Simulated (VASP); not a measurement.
Runs of VASP 6.6.1 on Tl. The structure is that of space group I4/mmm (No. 139), or close to it. The cells are those of the table. 

```tsv
cell	further INCAR settings	gap on the mesh (eV)	pressure (GPa)
a = 3.590 Å, angles 107.0, 107.0, 114.5°, 1 atom	ALGO = Fast; EDIFF = 1e-06; NBANDS = 12	none	(a)
a = 3.532 Å, angles 107.6, 107.6, 113.3°, 1 atom	ALGO = Fast; EDIFF = 1e-06; NBANDS = 12	none	(b)
a = 3.196 Å, angles 111.6, 111.6, 105.2°, 1 atom	ALGO = Fast; EDIFF = 1e-07; NBANDS = 12	none	6.8
a = 3.142 Å, angles 112.4, 112.4, 103.7°, 1 atom	ALGO = Fast; EDIFF = 1e-06; NBANDS = 12	none	11.3
a = 3.561 Å, angles 107.3, 107.3, 113.9°, 1 atom	ALGO = Fast; EDIFF = 1e-06; NBANDS = 12	none	-4.2
```

Alike in all rows: task single point; level PBEsol; potentials or basis VASP PAW PBE potentials, release 64 (Tl_d); no spin polarisation; k mesh 18 × 18 × 18; cutoff (eV) 520; smearing gaussian 0.15 eV.

Q: Estimate the missing entries.

A: (a) -4.4; (b) -3.9.

Caveats: the PAW data sets were made with another functional, which shifts forces and pressure a little; spin-orbit coupling is left out, which moves the levels of the heavy elements; the cell stands under tension (at least some runs); the cell stands under pressure (at least some runs).

A k mesh can miss the band edges, and the runs leave out spin-orbit coupling on Tl.

A gap of «none» marks levels without a gap at the run's occupations.

Time and hardware: 5 timed runs behind this (PBEsol single point) took 2.4 to 5 min of wall time each (median 4.7 min), on one MPI rank of Intel Xeon 8259CL. Launch command: `mpirun -np 1 vasp_std > vasp.out`. The hosts were shared, so the times are rough.
